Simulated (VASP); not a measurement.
# W2O (P6_3/mmc) in VASP: single point with PBE

Aim: the single point of W2O with PBE.

All numbers are computed with VASP 6.6.1; they aren't measurements. Logs are shortened: lines on timing, memory, paths and dates and some standing lists are left out, and cuts for length are marked.

### 1 The cell of the first run

It takes space group P6_3/mmc (No. 194, hexagonal). Conventional cell: a = 2.935 Å, b = 2.935 Å, c = 10.197 Å, α = 90.00°, β = 90.00°, γ = 120.00°. W (site symmetry 3m) has 3 O at 2.28 Å and 10 W at 2.66 to 3.04 Å within 3.1 Å. O (site symmetry -6m2) has 6 W at 2.28 Å and 6 O at 2.93 Å within 3.0 Å.

The cell was generated, and may not be a known phase.

### 2 Single point, PBE

File INCAR:

```
SYSTEM = W2O
PREC     = Accurate       ! precision mode
ENCUT    = 600            ! plane-wave cutoff, eV
EDIFF    = 1E-6           ! SCF threshold, eV
ISMEAR   = 0              ! smearing method
SIGMA    = 0.1            ! smearing width, eV
LREAL    = .False.        ! projectors in reciprocal space
LASPH    = .True.         ! aspherical terms in the spheres
NELM     = 120            ! most SCF steps
ALGO     = Normal         ! electronic algorithm
ISIF     = 2              ! what is computed and relaxed
LWAVE    = .False.        ! write WAVECAR
LCHARG   = .False.        ! write CHGCAR
GGA      = PE             ! functional
NBANDS   = 43             ! bands
GGA_COMPAT= .False.
```

File KPOINTS:

```
Automatic mesh
0
Gamma
  6 6 2
  0 0 0
```

File POSCAR:

```
W2O
1.0
    2.9346077133      0.0000000000      0.0000000000
   -1.4673038566      2.5414448299      0.0000000000
    0.0000000000      0.0000000000     10.1965083321
W O
4 2
Direct
    0.3333333333      0.6666666667      0.6008080530
    0.6666666667      0.3333333333      0.1008080530
    0.3333333333      0.6666666667      0.8991919470
    0.6666666667      0.3333333333      0.3991919470
    0.3333333333      0.6666666667      0.2500000000
    0.6666666667      0.3333333333      0.7500000000
```

Potentials or basis: VASP PAW PBE potentials, release 64 (W_sv, O).

Command:

```sh
$ cat potpaw_PBE.64/W_sv/POTCAR potpaw_PBE.64/O/POTCAR > POTCAR
$ mpirun -np 1 vasp_std > vasp.out
```

OUTCAR:

```text
SYSTEM = W2O
   PREC = Accurate
   ENCUT = 600
   EDIFF = 1E-6
   ISMEAR = 0
   LREAL = .False.
   LASPH = .True.
   NELM = 120
   ISIF = 2
   GGA = PE

 ion  position               nearest neighbor table
   1  0.333  0.667  0.601-   6 2.28   6 2.28   6 2.28   4 2.66   4 2.66   4 2.66   3 3.04
   2  0.667  0.333  0.101-   5 2.28   5 2.28   5 2.28   3 2.66   3 2.66   3 2.66   4 3.04
   3  0.333  0.667  0.899-   6 2.28   6 2.28   6 2.28   2 2.66   2 2.66   2 2.66   1 3.04
   4  0.667  0.333  0.399-   5 2.28   5 2.28   5 2.28   1 2.66   1 2.66   1 2.66   2 3.04
   5  0.333  0.667  0.250-   2 2.28   4 2.28   2 2.28   4 2.28   2 2.28   4 2.28
   6  0.667  0.333  0.750-   1 2.28   3 2.28   1 2.28   3 2.28   1 2.28   3 2.28

  LATTYP: Found a hexagonal cell.
 ALAT       =     2.9346077133
 C/A-ratio  =     3.4745728657

  Lattice vectors:

 A1 = (   2.9346077133,   0.0000000000,   0.0000000000)
 A2 = (  -1.4673038566,   2.5414448299,   0.0000000000)
 A3 = (   0.0000000000,   0.0000000000,  10.1965083321)

Analysis of symmetry for initial positions (statically):
=====================================================================
 Subroutine PRICEL returns:
 Original cell was already a primitive cell.

 Routine SETGRP: Setting up the symmetry group for a
 hexagonal supercell.

 Subroutine GETGRP returns: Found 24 space group operations
 (whereof 12 operations were pure point group operations)
 out of a pool of 24 trial point group operations.

The static configuration has the point symmetry D_3d.
 The point group associated with its full space group is D_6h.

Analysis of symmetry for dynamics (positions and initial velocities):
=====================================================================
 Subroutine PRICEL returns:
 Original cell was already a primitive cell.

 Routine SETGRP: Setting up the symmetry group for a
 hexagonal supercell.

 Subroutine GETGRP returns: Found 24 space group operations
 (whereof 12 operations were pure point group operations)
 out of a pool of 24 trial point group operations.

The dynamic configuration has the point symmetry D_3d.
 The point group associated with its full space group is D_6h.

 Subroutine INISYM returns: Found 24 space group operations
 (whereof 12 operations are pure point group operations),
 and found     1 'primitive' translations

----------------------------------------------------------------------------------------

                                     Primitive cell

  volume of cell :      76.0470

  direct lattice vectors                    reciprocal lattice vectors
     2.934607713  0.000000000  0.000000000     0.340761048  0.196738483  0.000000000
    -1.467303857  2.541444830  0.000000000     0.000000000  0.393476966  0.000000000
     0.000000000  0.000000000 10.196508332     0.000000000  0.000000000  0.098072788

  length of vectors
     2.934607713  2.934607713 10.196508332     0.393476966  0.393476966  0.098072788

  position of ions in fractional coordinates (direct lattice)
     0.333333333  0.666666667  0.600808053
     0.666666667  0.333333333  0.100808053
     0.333333333  0.666666667  0.899191947
     0.666666667  0.333333333  0.399191947
     0.333333333  0.666666667  0.250000000
     0.666666667  0.333333333  0.750000000

  ion indices of the primitive-cell ions
   primitive index   ion index
                 1           1
                 2           2
                 3           3
                 4           4
                 5           5
                 6           6

----------------------------------------------------------------------------------------

 KPOINTS: Automatic mesh

Automatic generation of k-mesh.
 Grid dimensions read from file:
 generate k-points for:    6    6    2

 Generating k-lattice:

  Cartesian coordinates                     Fractional coordinates (reciprocal lattice)
     0.056793508  0.032789747  0.000000000     0.166666667  0.000000000  0.000000000
     0.000000000  0.065579494  0.000000000     0.000000000  0.166666667  0.000000000
     0.000000000  0.000000000  0.049036394     0.000000000  0.000000000  0.500000000

  Length of vectors
     0.065579494  0.065579494  0.049036394

  Shift w.r.t. Gamma in fractional coordinates (k-lattice)
     0.000000000  0.000000000  0.000000000

 Subroutine IBZKPT returns following result:
 ===========================================

 Found     14 irreducible k-points:

 Following reciprocal coordinates:
            Coordinates               Weight
  0.000000  0.000000  0.000000      1.000000
  0.166667 -0.000000  0.000000      6.000000
  0.333333  0.000000  0.000000      6.000000
  0.500000 -0.000000  0.000000      3.000000
  0.166667  0.166667  0.000000      6.000000
  0.333333  0.166667  0.000000     12.000000
  0.333333  0.333333  0.000000      2.000000
  0.000000  0.000000  0.500000      1.000000
  0.166667 -0.000000  0.500000      6.000000
  0.333333  0.000000  0.500000      6.000000
  0.500000 -0.000000  0.500000      3.000000
  0.166667  0.166667  0.500000      6.000000
  0.333333  0.166667  0.500000     12.000000
  0.333333  0.333333  0.500000      2.000000
   k-points           NKPTS =     14   k-points in BZ     NKDIM =     14   number of bands    NBANDS=     43
   number of dos      NEDOS =    301   number of ions     NIONS =      6
   total plane-waves  NPLWV =  48384
   dimension x,y,z NGX =    24 NGY =   24 NGZ =   84
   dimension x,y,z NGXF=    48 NGYF=   48 NGZF=  168
   ions per type =               4   2
   NGX,Y,Z   is equivalent  to a cutoff of  13.60, 13.60, 13.70 a.u.
   NGXF,Y,Z  is equivalent  to a cutoff of  27.19, 27.19, 27.39 a.u.
 SYSTEM =  W2O
   PREC   = accura    normal or accurate (medium, high low for compatibility)
   ISTART =      0    job   : 0-new  1-cont  2-samecut
   ICHARG =      2    charge: 1-file 2-atom 10-const
   ISPIN  =      1    spin polarized calculation?
   LNONCOLLINEAR =      F non collinear calculations
   LSORBIT =      F    spin-orbit coupling
   LASPH  =      T    aspherical Exc in radial PAW
   ENCUT  =  600.0 eV  44.10 Ry    6.64 a.u.   5.86  5.86 20.36*2*pi/ulx,y,z
   NELM   =    120;   NELMIN=  2; NELMDL= -5     # of ELM steps
   EDIFF  = 0.1E-05   stopping-criterion for ELM
   LREAL  =      F    real-space projection
   EDIFFG = 0.1E-04   stopping-criterion for IOM
   NSW    =      0    number of steps for IOM
   IBRION =     -1    ionic relax: 0-MD 1-quasi-New 2-CG
   NFREE  =      0    steps in history (QN), initial steepest desc. (CG)
   ISIF   =      2    stress and relaxation
   ISYM   =      2    0-nonsym 1-usesym 2-fastsym
   POTIM  = 0.5000    time-step for ionic-motion
   TEBEG  =    0.0;   TEEND  =   0.0 temperature during run
   PSTRESS=    0.0 pullay stress
   NELECT =      68.0000    total number of electrons
   NUPDOWN=      -1.0000    fix difference up-down
   EMIN   =  10.00;   EMAX   =-10.00  energy-range for DOS
   EFERMI =   0.00;   METHOD = LEGACY
   ISMEAR =     0;   SIGMA  =   0.10  broadening in eV -4-tet -1-fermi 0-gaus
   EFERMI_NEDOS =   21; number of points for ismear=-14 and -15
   IALGO  =     38    algorithm
   IMIX   =      4    mixing-type and parameters
     AMIX     =   0.40;   BMIX     =  1.00
     AMIX_MAG =   1.60;   BMIX_MAG =  1.00
  volume/ion in A,a.u.               =      12.67        85.53
  Fermi-wavevector in a.u.,A,eV,Ry     =   1.577189  2.980455 33.844833  2.487525
  Thomas-Fermi vector in A             =   2.677909
   LORBIT       =      0    0 simple, 1 ext, 2 COOP (PROOUT), +10 PAW based schemes
   GGA     = PE    functional components
   LHFCALC =     F    Hartree Fock is set to
   AEXX    =    0.0000 exact exchange contribution
   IVDW    =     0    specifies the selected vdW correction
   LEPSILON=     F    determine dielectric tensor
   LRPA    =     F    only Hartree local field effects (RPA)
 non-spin polarized calculation
 Gauss-broadening in eV      SIGMA  =   0.10
  energy-cutoff  :      600.00
  volume of cell :       76.05
 maximum number of plane-waves:      2554
 NGX is ok and might be reduce to    24

 number of electron      68.0000000 magnetization

 Free energy of the ion-electron system (eV)
  ---------------------------------------------------
  ext. energy  EPLUGINS =         0.00000000
  ---------------------------------------------------
  free energy    TOTEN  =       -64.19335655 eV

  energy without entropy =      -64.16578039  energy(sigma->0) =      -64.17956847

 E-fermi :  10.9832     XC(G=0): -13.4470

 val. band max:       10.9545068301   @ k =   0.1667  -0.0000   0.5000
 cond. band min:      11.0276892559   @ k =   0.3333   0.1667   0.0000
 fundamental gap:      0.0731824258
 Fermi energy:        10.9832134455

 k-point     1 :       0.0000    0.0000    0.0000
  band No.  band energies     occupation
      1     -63.1882      2.00000
      2     -63.1797      2.00000
      3     -63.0667      2.00000
      4     -63.0580      2.00000
      5     -28.0403      2.00000
      6     -27.8289      2.00000
[... 35 lines left out ...]
     42      13.9695      0.00000
     43      13.9962      0.00000

 k-point     2 :       0.1667   -0.0000    0.0000
  band No.  band energies     occupation
      1     -63.1686      2.00000
      2     -63.1602      2.00000
      3     -63.0614      2.00000
      4     -63.0528      2.00000
      5     -27.9767      2.00000
      6     -27.7847      2.00000
[... 35 lines left out ...]
     42      13.0158      0.00000
     43      14.1637      0.00000

 k-point     3 :       0.3333    0.0000    0.0000
  band No.  band energies     occupation
      1     -63.1251      2.00000
      2     -63.1169      2.00000
      3     -63.0550      2.00000
      4     -63.0467      2.00000
      5     -27.8933      2.00000
      6     -27.7772      2.00000
[... 35 lines left out ...]
     42      13.9957      0.00000
     43      14.8603      0.00000

 k-point     4 :       0.5000   -0.0000    0.0000
  band No.  band energies     occupation
      1     -63.0976      2.00000
      2     -63.0896      2.00000
      3     -63.0574      2.00000
      4     -63.0493      2.00000
      5     -27.9554      2.00000
      6     -27.9027      2.00000
[... 403 lines left out ...]
     42      14.0999      0.00000
     43      14.4050      0.00000

 k-point    13 :       0.3333    0.1667    0.5000
  band No.  band energies     occupation
      1     -63.0941      2.00000
      2     -63.0941      2.00000
      3     -63.0528      2.00000
      4     -63.0528      2.00000
      5     -27.8521      2.00000
      6     -27.8521      2.00000
[... 35 lines left out ...]
     42      14.9480      0.00000
     43      15.4852      0.00000

 k-point    14 :       0.3333    0.3333    0.5000
  band No.  band energies     occupation
      1     -63.0713      2.00000
      2     -63.0713      2.00000
      3     -63.0632      2.00000
      4     -63.0632      2.00000
      5     -27.7797      2.00000
      6     -27.7797      2.00000
[... 35 lines left out ...]
     42      14.7016      0.00000
     43      14.7967      0.00000

------------------------ aborting loop because EDIFF is reached ----------------------------------------

  FORCE on cell =-STRESS in cart. coord.  units (eV):
  Direction    XX          YY          ZZ          XY          YZ          ZX
  --------------------------------------------------------------------------------------
  -------------------------------------------------------------------------------------
  Total        0.4579037      0.4579037      1.0133449      0.0000000      0.0000000     -0.0000000
  in kB        9.6472271      9.6472271     21.3493996      0.0000000      0.0000000     -0.0000000
  external PRESSURE =      13.5479513 kB  Pullay stress =       0.0000000 kB

 VOLUME and BASIS-vectors are now :
 -----------------------------------------------------------------------------
  energy-cutoff  :      600.00
  volume of cell :       76.05
      direct lattice vectors                 reciprocal lattice vectors
     2.934607713  0.000000000  0.000000000     0.340761048  0.196738483  0.000000000
    -1.467303857  2.541444830  0.000000000     0.000000000  0.393476966  0.000000000
     0.000000000  0.000000000 10.196508332     0.000000000  0.000000000  0.098072788

 POSITION                                       TOTAL-FORCE (eV/Angst)
 -----------------------------------------------------------------------------------
     -0.00000      1.69430      6.12614        -0.000000     -0.000000     -0.084315
      1.46730      0.84715      1.02789        -0.000000      0.000000     -0.084315
     -0.00000      1.69430      9.16862        -0.000000     -0.000000      0.084315
      1.46730      0.84715      4.07036         0.000000      0.000000      0.084315
     -0.00000      1.69430      2.54913        -0.000000      0.000000      0.000000
      1.46730      0.84715      7.64738         0.000000     -0.000000      0.000000
 -----------------------------------------------------------------------------------
    total drift:                                0.000000     -0.000000      0.000000

  FREE ENERGIE OF THE ION-ELECTRON SYSTEM (eV)
  ---------------------------------------------------
  free  energy   TOTEN  =       -64.1933565537 eV

  energy  without entropy=      -64.1657803887  energy(sigma->0) =      -64.17956847
```

Wall time 54 s (1 thread of Intel Xeon 8481C, shared host); peak memory 0.22 GiB.

What came out:

- Free energy: -64.1934 eV
- Pressure: 1.4 GPa
- Largest force: 0.084 eV/Å
- Band gap on the k mesh: zero (bands 34 and 35 overlap by 1.48 eV)

Forces in eV/Å, atoms in the order of the input:
```
W    0.000  0.000 -0.084
W    0.000  0.000 -0.084
W    0.000  0.000  0.084
W    0.000  0.000  0.084
O    0.000  0.000  0.000
O    0.000  0.000  0.000
```

Caveat: the k points lie up to 0.41 Å⁻¹ apart, too coarse for converged energies and pressures of a metal; spin-orbit coupling is left out, which moves the levels of the heavy elements.

The gap in the log of VASP goes by the Fermi energy; the results here count the filled bands.